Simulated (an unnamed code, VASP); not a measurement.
**One calculation of ZnSe, two programs**

The input INCAR:

```
ALGO     = Normal         # electronic algorithm
EDIFF    = 1E-7           # SCF threshold, eV
ENCUT    = 520            # plane-wave cutoff, eV
ISIF     = 2              # what is computed and relaxed
ISMEAR   = 0              # smearing method
LASPH    = T              # aspherical terms in the spheres
LCHARG   = T              # write CHGCAR
LELF     = T              # ELF
LREAL    = F              # projectors in reciprocal space
LVHAR    = T            
LWAVE    = F              # write WAVECAR
NBANDS   = 26             # bands
NELM     = 60             # most SCF steps
PREC     = Accurate       # precision mode
SIGMA    = 0.05           # smearing width, eV
```

KPOINTS

```
k-points
0
Gamma
  8 8 6
```

File POSCAR:

```
ZnSe
1.0
    3.8630000000      0.0000000000      0.0000000000
    0.0000000000      3.8630000000      0.0000000000
    0.0000000000      0.0000000000      5.8869000000
Zn Se
2 2
Direct
    0.0000000000      0.0000000000      0.0000000000
    0.5000000000      0.5000000000      0.0000000000
    0.0000000000      0.5000000000      0.2797006019
    0.5000000000      0.0000000000      0.7202993981
```

Input for the unnamed code:

```yaml
crystal:
  lattice:
    - [3.863, 0.0, 0.0]
    - [0.0, 3.863, 0.0]
    - [0.0, 0.0, 5.8869]
  atoms:
    - { symbol: Zn, position: [0.0, 0.0, 0.0] }
    - { symbol: Zn, position: [0.5, 0.5, 0.0] }
    - { symbol: Se, position: [0.0, 0.5, 0.2797006019] }
    - { symbol: Se, position: [0.5, 0.0, 0.7202993981] }
basis:
  ecutwfc: 520.0
kpoints:
  mp_grid: { grid: [8, 8, 6] }
hamiltonian:
  xc: lda
  pseudopotentials: { kind: paw, paw: { folder: soft_1 } }
scf:
  occupations: { method: gaussian, width: 0.05 }
output:
  forces: true
  stress: true
  eigenvalues: true
```

Alike in both runs: task single point; functional LDA; k mesh 8 × 8 × 6; occupations gaussian, width 0.05 eV; no spin polarisation.

|  | VASP | unnamed code |
| --- | --- | --- |
| version | VASP 6.6.1 | unnamed code |
| potentials or method | VASP PAW LDA potentials, release 64 (Zn, Se), cutoff 520 eV | scalar-relativistic, plane waves, PAW |
| valence electrons in the cell | 36 | 56 |

```csv
,VASP,unnamed code,unnamed code less VASP
gap on the k mesh at the Fermi level (eV),1.25,1.23,-0.025
least direct gap on the mesh (eV),1.25,1.23,-0.025
pressure (GPa),-3.0,-3.3,-0.35
"traceless stress, the component that is largest in VASP (GPa)",-4.64,-4.65,-0.004
rms of the force components (eV/Å),0.460,0.483,+0.0228
```

LDA's correlation is that of Perdew and Zunger in VASP and of Perdew and Wang (1992) in the unnamed code. Atom by atom the forces differ by 0.023 eV/Å (rms over components). VASP's potentials hold 36 valence electrons a cell and the unnamed code's 56, so a difference there can come from the potentials and not from the codes.

Cost of the runs:

- unnamed code: 30 s of wall time on 1 thread of an Arm Neoverse N1, started by `dft run input.yaml --threads 1 --pin off --max-ram 2048MiB --backend cpu --events-out ev --progress --plain --runs-dir out`.

Each time is that of a single run on a shared host, so it is rough. A time includes anything else that the run computed. The unnamed code was a development build. These times show the scale of the cost.
